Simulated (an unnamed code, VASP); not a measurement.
# Pd in VASP and in the unnamed code

```
Pd
1.0
     2.79393    0.00000    0.00000
    -1.39696    2.41961    0.00000
     0.00000    0.00000    9.22906
Pd
4
Direct
  0.00000 0.00000 0.00000
  0.00000 0.00000 0.50000
  0.33333 0.66667 0.25000
  0.66667 0.33333 0.75000
```

Alike in both runs: task single point; functional r2SCAN; k mesh 15 × 15 × 4; occupations fermi-dirac, width 0.05 eV; collinear spin.

|  | VASP | unnamed code |
| --- | --- | --- |
| version | VASP 6.6.1 | unnamed code |
| potentials or method | VASP PAW PBE potentials, release 64 (Pd) | plane waves (500 eV) with PAW, scalar-relativistic |
| plane-wave cutoff (eV) | 520 | 500 |
| valence electrons in the cell | 40 | 72 |

VASP gave:

```
pressure (GPa)                                                : -5.9
traceless stress, the component that is largest in VASP (GPa) : -0.14
net moment per atom (μB)                                      : 0.41
size of the moment on the site where the two differ most (μB) : 0.43
```

What did the unnamed code give for the same quantities?

Pressure (GPa): -6.4; traceless stress, the component that is largest in VASP (GPa): -0.11; net moment per atom (μB): 0.41; size of the moment on the site where the two differ most (μB): 0.44.

VASP's potentials were made for PBE, not for r2SCAN. Site moments also hang on the region over which each program counts them. VASP's potentials hold 40 valence electrons a cell and the unnamed code's 72, so a difference there can come from the potentials and not from the codes. The unnamed code's warnings: stability check not made.

Cost of the runs:

|  | VASP | unnamed code |
| --- | --- | --- |
| wall time | not given | 89 s |
| run on | 1 core | 1 thread |
| processor | Intel Xeon 6975P-C (Granite Rapids) | Intel Xeon Platinum 8259CL (Skylake/Cascade Lake) |
| launch command | `mpirun -np 1 vasp_std > vasp.out` | `dft run input.yaml --threads 1 --pin off --max-ram 3584MiB --backend cpu --events-out ev --progress --plain --runs-dir out` |

Each run was timed once on a host shared with other jobs, which can slow it. A time includes anything else that the run computed. The unnamed code was a development build.
